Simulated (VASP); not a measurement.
# TbGa2O3 (C2/m) in VASP: relaxation of cell and atoms with PBE

Aim: the relaxation of cell and atoms of TbGa2O3 with PBE.

All numbers are computed with VASP 6.6.1; they aren't measurements. Logs are shortened: lines on timing, memory, paths and dates and some standing lists are left out, and cuts for length are marked.

**1. The cell of the first run**

Symmetry: C2/m, No. 12, monoclinic system. Conventional cell: a = 10.534 Å, b = 4.581 Å, c = 3.505 Å, α = 90.00°, β = 91.24°, γ = 90.00°. Within 3.0 Å of Tb (site symmetry 2/m) lie 6 O at 2.29 Å. Within 2.8 Å of Ga (site symmetry m) lie 5 O at 2.14 to 2.41 Å. O (site symmetry m) has 3 Ga at 2.14 to 2.30 Å and 2 Tb at 2.29 Å within 2.8 Å. O (site symmetry 2/m) has 2 Tb at 2.29 Å and 4 Ga at 2.40 to 2.41 Å within 3.0 Å.

The cell was generated, and may not be a known phase.

**2. Relaxation of cell and atoms, PBE**

Contents of INCAR:

```
PREC = Accurate
ENCUT = 600
EDIFF = 1E-7
ISMEAR = 0
SIGMA = 0.2
LREAL = F
LASPH = T
NELM = 200
ALGO = Normal
ISIF = 3
LWAVE = F
LCHARG = F
GGA = PE
IBRION = 2
NSW = 36
EDIFFG = -0.08
GGA_COMPAT = F
NELMIN = 4
LMAXMIX = 6
```

Contents of KPOINTS:

```
regular mesh
0
Gamma
  4 4 5
```

Contents of POSCAR:

```
TbGa2O3
1.0
    5.2667811800     -2.2903872400      0.0000000000
    5.2667811800      2.2903872400      0.0000000000
   -0.0755796200      0.0000000000      3.5040240700
Tb Ga O
1 2 3
Direct
    0.0000000000      0.0000000000      0.0000000000
    0.6566882700      0.6566882700      0.5071920800
    0.3433117300      0.3433117300      0.4928079200
    0.8597577200      0.8597577200      0.4906698800
    0.5000000000      0.5000000000      0.0000000000
    0.1402422800      0.1402422800      0.5093301200
```

Potentials or basis: VASP PAW PBE potentials, release 64 (Tb_3, Ga_d, O), 4f in core.

Run with:

```console
cat potpaw_PBE.64/Tb_3/POTCAR potpaw_PBE.64/Ga_d/POTCAR potpaw_PBE.64/O/POTCAR > POTCAR
mpirun -np 1 vasp_std > vasp.out
```

OUTCAR:

```text
PREC = Accurate
   ENCUT = 600
   EDIFF = 1E-7
   ISMEAR = 0
   LREAL = F
   LASPH = T
   NELM = 200
   ISIF = 3
   GGA = PE
   IBRION = 2
   NSW = 36
   EDIFFG = -0.08
   NELMIN = 4

 ion  position               nearest neighbor table
   1  0.000  0.000  0.000-   5 2.29   5 2.29   4 2.29   6 2.29   6 2.29   4 2.29   2 3.32   3 3.32
                             2 3.32   3 3.32   2 3.33   3 3.33   3 3.33   2 3.33
   2  0.657  0.657  0.507-   4 2.14   6 2.30   6 2.30   5 2.40   5 2.41   1 3.32   1 3.32   1 3.33
                             1 3.33
   3  0.343  0.343  0.493-   6 2.14   4 2.30   4 2.30   5 2.40   5 2.41   1 3.32   1 3.32   1 3.33
                             1 3.33
   4  0.860  0.860  0.491-   2 2.14   1 2.29   1 2.29   3 2.30   3 2.30
   5  0.500  0.500  0.000-   1 2.29   1 2.29   2 2.40   3 2.40   3 2.41   2 2.41
   6  0.140  0.140  0.509-   3 2.14   1 2.29   1 2.29   2 2.30   2 2.30

  LATTYP: Found a base centered monoclinic cell.
 ALAT       =    10.5335623600
 B/A-ratio  =     0.4348741977
 C/A-ratio  =     0.3327306526
 COS(beta)  =    -0.0215643624

  Lattice vectors:

 A1 = (   5.2667811800,  -2.2903872400,   0.0000000000)
 A2 = (   5.2667811800,   2.2903872400,   0.0000000000)
 A3 = (  -0.0755796200,   0.0000000000,   3.5040240700)

Analysis of symmetry for initial positions (statically):
=====================================================================
 Subroutine PRICEL returns:
 Original cell was already a primitive cell.

 Routine SETGRP: Setting up the symmetry group for a
 base centered monoclinic supercell.

 Subroutine GETGRP returns: Found  4 space group operations
 (whereof  4 operations were pure point group operations)
 out of a pool of  4 trial point group operations.

The static configuration has the point symmetry C_2h.

Analysis of symmetry for dynamics (positions and initial velocities):
=====================================================================
 Subroutine PRICEL returns:
 Original cell was already a primitive cell.

 Routine SETGRP: Setting up the symmetry group for a
 base centered monoclinic supercell.

 Subroutine GETGRP returns: Found  4 space group operations
 (whereof  4 operations were pure point group operations)
 out of a pool of  4 trial point group operations.

The dynamic configuration has the point symmetry C_2h.

 Subroutine INISYM returns: Found  4 space group operations
 (whereof  4 operations are pure point group operations),
 and found     1 'primitive' translations

----------------------------------------------------------------------------------------

                                     Primitive cell

  volume of cell :      84.5379

  direct lattice vectors                    reciprocal lattice vectors
     5.266781180 -2.290387240  0.000000000     0.094934645 -0.218303696  0.002047681
     5.266781180  2.290387240  0.000000000     0.094934645  0.218303696  0.002047681
    -0.075579620  0.000000000  3.504024070     0.000000000  0.000000000  0.285386167

  length of vectors
     5.743244528  5.743244528  3.504839078     0.238061512  0.238061512  0.285386167

  position of ions in fractional coordinates (direct lattice)
     0.000000000  0.000000000  0.000000000
     0.656688270  0.656688270  0.507192080
     0.343311730  0.343311730  0.492807920
     0.859757720  0.859757720  0.490669880
     0.500000000  0.500000000  0.000000000
     0.140242280  0.140242280  0.509330120

  ion indices of the primitive-cell ions
   primitive index   ion index
                 1           1
                 2           2
                 3           3
                 4           4
                 5           5
                 6           6

----------------------------------------------------------------------------------------

 KPOINTS: regular mesh

Automatic generation of k-mesh.
 Grid dimensions read from file:
 generate k-points for:    4    4    5

 Generating k-lattice:

  Cartesian coordinates                     Fractional coordinates (reciprocal lattice)
     0.023733661 -0.054575924  0.000511920     0.250000000  0.000000000  0.000000000
     0.023733661  0.054575924  0.000511920     0.000000000  0.250000000  0.000000000
     0.000000000  0.000000000  0.057077233     0.000000000  0.000000000  0.200000000

  Length of vectors
     0.059515378  0.059515378  0.057077233

  Shift w.r.t. Gamma in fractional coordinates (k-lattice)
     0.000000000  0.000000000  0.000000000

 Subroutine IBZKPT returns following result:
 ===========================================

 Found     27 irreducible k-points:

 Following reciprocal coordinates:
            Coordinates               Weight
  0.000000  0.000000  0.000000      1.000000
  0.250000 -0.000000  0.000000      4.000000
  0.500000 -0.000000  0.000000      2.000000
  0.250000  0.250000  0.000000      2.000000
  0.500000  0.250000  0.000000      4.000000
 -0.250000  0.250000  0.000000      2.000000
[... 16 lines left out ...]
  0.500000  0.250000  0.400000      4.000000
 -0.250000  0.250000  0.400000      4.000000
 [... further k-points ...]
   k-points           NKPTS =     27   k-points in BZ     NKDIM =     27   number of bands    NBANDS=     31
   number of dos      NEDOS =    301   number of ions     NIONS =      6
   total plane-waves  NPLWV =  64512
   dimension x,y,z NGX =    48 NGY =   48 NGZ =   28
   dimension x,y,z NGXF=    96 NGYF=   96 NGZF=   56
   ions per type =               1   2   3
   NGX,Y,Z   is equivalent  to a cutoff of  13.89, 13.89, 13.28 a.u.
   NGXF,Y,Z  is equivalent  to a cutoff of  27.79, 27.79, 26.56 a.u.
 SYSTEM =  unknown system
   PREC   = accura    normal or accurate (medium, high low for compatibility)
   ISTART =      0    job   : 0-new  1-cont  2-samecut
   ICHARG =      2    charge: 1-file 2-atom 10-const
   ISPIN  =      1    spin polarized calculation?
   LNONCOLLINEAR =      F non collinear calculations
   LSORBIT =      F    spin-orbit coupling
   LASPH  =      T    aspherical Exc in radial PAW
   ENCUT  =  600.0 eV  44.10 Ry    6.64 a.u.  11.47 11.47  7.00*2*pi/ulx,y,z
   NELM   =    200;   NELMIN=  4; NELMDL= -5     # of ELM steps
   EDIFF  = 0.1E-06   stopping-criterion for ELM
   LREAL  =      F    real-space projection
   EDIFFG = -.8E-01   stopping-criterion for IOM
   NSW    =     36    number of steps for IOM
   IBRION =      2    ionic relax: 0-MD 1-quasi-New 2-CG
   NFREE  =      1    steps in history (QN), initial steepest desc. (CG)
   ISIF   =      3    stress and relaxation
   ISYM   =      2    0-nonsym 1-usesym 2-fastsym
   POTIM  = 0.5000    time-step for ionic-motion
   TEBEG  =    0.0;   TEEND  =   0.0 temperature during run
   PSTRESS=    0.0 pullay stress
   NELECT =      53.0000    total number of electrons
   NUPDOWN=      -1.0000    fix difference up-down
   EMIN   =  10.00;   EMAX   =-10.00  energy-range for DOS
   EFERMI =   0.00;   METHOD = LEGACY
   ISMEAR =     0;   SIGMA  =   0.20  broadening in eV -4-tet -1-fermi 0-gaus
   EFERMI_NEDOS =   21; number of points for ismear=-14 and -15
   IALGO  =     38    algorithm
   IMIX   =      4    mixing-type and parameters
     AMIX     =   0.40;   BMIX     =  1.00
     AMIX_MAG =   1.60;   BMIX_MAG =  1.00
  volume/ion in A,a.u.               =      14.09        95.08
  Fermi-wavevector in a.u.,A,eV,Ry     =   1.401145  2.647780 26.711051  1.963207
  Thomas-Fermi vector in A             =   2.524035
   LORBIT       =      0    0 simple, 1 ext, 2 COOP (PROOUT), +10 PAW based schemes
   GGA     = PE    functional components
   LHFCALC =     F    Hartree Fock is set to
   AEXX    =    0.0000 exact exchange contribution
   IVDW    =     0    specifies the selected vdW correction
   LEPSILON=     F    determine dielectric tensor
   LRPA    =     F    only Hartree local field effects (RPA)
 conjugate gradient relaxation of ions
 non-spin polarized calculation
 Gauss-broadening in eV      SIGMA  =   0.20
  energy-cutoff  :      600.00
  volume of cell :       84.54
 maximum number of plane-waves:      2835
 NGX is ok and might be reduce to    48
   NGX = 23   NGY = 23   NGZ = 13

--------------------------------------- Ionic step        1  -------------------------------------------

 number of electron      52.9999999 magnetization

 Free energy of the ion-electron system (eV)
  ---------------------------------------------------
  ext. energy  EPLUGINS =         0.00000000
  ---------------------------------------------------
  free energy    TOTEN  =       -35.43622176 eV

  energy without entropy =      -35.39714008  energy(sigma->0) =      -35.41668092

------------------------ aborting loop because EDIFF is reached ----------------------------------------

  FORCE on cell =-STRESS in cart. coord.  units (eV):
  Direction    XX          YY          ZZ          XY          YZ          ZX
  --------------------------------------------------------------------------------------
  -------------------------------------------------------------------------------------
  Total        5.4909098      5.6874358      3.9248784      0.0000000      0.0000000     -0.1039955
  in kB      104.0647446    107.7893434     74.3850263      0.0000000      0.0000000     -1.9709427
  external PRESSURE =      95.4130381 kB  Pullay stress =       0.0000000 kB
[... 145 lines left out ...]
  energy  without entropy=      -35.6041469044  energy(sigma->0) =      -35.62213823

--------------------------------------- Ionic step        5  -------------------------------------------

 number of electron      52.9999987 magnetization

 Free energy of the ion-electron system (eV)
  ---------------------------------------------------
  ext. energy  EPLUGINS =         0.00000000
  ---------------------------------------------------
  free energy    TOTEN  =       -35.64551558 eV

  energy without entropy =      -35.60794204  energy(sigma->0) =      -35.62672881

 E-fermi :   4.3315     XC(G=0): -10.5040

 val. band max:        4.3069839397   @ k =   0.2500  -0.0000   0.2000
 cond. band min:       4.3353030916   @ k =  -0.2500   0.5000   0.4000
 fundamental gap:      0.0283191519
 Fermi energy:         4.3315297879

 k-point     1 :       0.0000    0.0000    0.0000
  band No.  band energies     occupation
      1     -18.4207      2.00000
      2     -18.0680      2.00000
      3     -17.8062      2.00000
      4     -14.4809      2.00000
      5     -13.9289      2.00000
      6     -13.3880      2.00000
[... 805 lines left out ...]
     30       7.5563      0.00000
     31       8.3246      0.00000

 [... further k-points ...]

------------------------ aborting loop because EDIFF is reached ----------------------------------------

  FORCE on cell =-STRESS in cart. coord.  units (eV):
  Direction    XX          YY          ZZ          XY          YZ          ZX
  --------------------------------------------------------------------------------------
  -------------------------------------------------------------------------------------
  Total        0.3618331     -0.2451423      0.0271997      0.0000000      0.0000000      0.0565741
  in kB        6.3166329     -4.2795251      0.4748335      0.0000000      0.0000000      0.9876318
  external PRESSURE =       0.8373138 kB  Pullay stress =       0.0000000 kB
[... 21 lines left out ...]
  FREE ENERGIE OF THE ION-ELECTRON SYSTEM (eV)
  ---------------------------------------------------
  free  energy   TOTEN  =       -35.6455155794 eV

  energy  without entropy=      -35.6079420370  energy(sigma->0) =      -35.62672881

 reached required accuracy - stopping structural energy minimisation
```

Run time: 4.5 min. Hardware: 1 thread of Intel Xeon 6975P-C (Granite Rapids), shared host; peak memory 0.29 GiB.

What came out:

```yaml
Free_energy: -35.6455 eV
Relaxed_volume: 15.30 Å³/atom
Relaxed_cell: a = 5.952 Å, b = 5.952 Å, c = 3.572 Å, α = 91.30°, β = 91.30°, γ = 46.52°
Space_group_after_relaxing_to_0.1_Å: C2/m (No. 12)
Energy_gained_by_relaxing: 34.9 meV/atom
Ionic_steps: 5
Pressure_after_relaxing: 0.1 GPa
Largest_force_after_relaxing: 0.054 eV/Å
Band_gap_on_the_k_mesh: zero (an odd number of electrons rules out a gap without spin polarisation)
```

Forces on the atoms (eV/Å):
```
Tb   0.000  0.000  0.000
Ga  -0.017  0.000  0.005
Ga   0.017  0.000 -0.005
O   -0.051  0.000 -0.017
O    0.000  0.000  0.000
O    0.051  0.000  0.017
```

Stress tensor (GPa, compression positive):
```
 0.63  0.00  0.10
 0.00 -0.43  0.00
 0.10  0.00  0.05
```

Step by step:
```tsv
step	energy change (eV)	largest force (eV/Å)	pressure (GPa)	volume (Å³)
1	0.0000	0.1154	9.54	84.54
2	-0.1493	0.3862	-3.87	95.22
3	-0.1975	0.2656	-0.02	91.44
4	-0.2039	0.1621	0.00	91.55
5	-0.2093	0.0536	0.08	91.78
```

Final structure:
```yaml
crystal:
  lattice:
    - [5.46839, -2.35030, -0.00742]
    - [5.46839, 2.35030, -0.00742]
    - [-0.08340, 0.00000, 3.57055]
  atoms:
    - { symbol: Tb, position: [0.00000, 0.00000, 0.00000] }
    - { symbol: Ga, position: [0.65726, 0.65726, 0.50769] }
    - { symbol: Ga, position: [0.34274, 0.34274, 0.49231] }
    - { symbol: O, position: [0.86318, 0.86318, 0.49119] }
    - { symbol: O, position: [0.50000, 0.50000, 0.00000] }
    - { symbol: O, position: [0.13682, 0.13682, 0.50881] }
```

Levels at points of the mesh, in eV from the Fermi level:
```
           k point  band 23  band 24  band 25  band 26  band 27  band 28  band 29  band 30  band 31
(0.00, 0.00, 0.00)    -3.70    -3.35    -2.92    -2.84     0.03     2.31     3.35     3.45     3.94
(0.50, 0.00, 0.00)    -3.67    -3.10    -3.01    -0.34     0.15     2.05     2.60     3.65     4.67
(0.50, 0.50, 0.00)    -3.49    -2.90    -2.89    -2.86    -0.37     2.38     3.58     3.91     4.14
```

Caveat: the k points lie up to 0.36 Å⁻¹ apart in the final cell, too coarse for converged energies and pressures of a metal; spin-orbit coupling is left out, which moves the levels of the heavy elements; the 4f electrons are frozen in the core, so they carry no moment and show no levels; an odd number of electrons without spin polarisation forces a metal; a magnetic or distorted state may lie lower; the run has no spin polarisation; the relaxation stopped at a loose force limit of 0.08 eV/Å, so its end isn't a converged minimum. Spin polarisation is off, so any magnetic state and its effect on volume and gap are missing.

The gap in the log of VASP goes by the Fermi energy; the results here count the filled bands.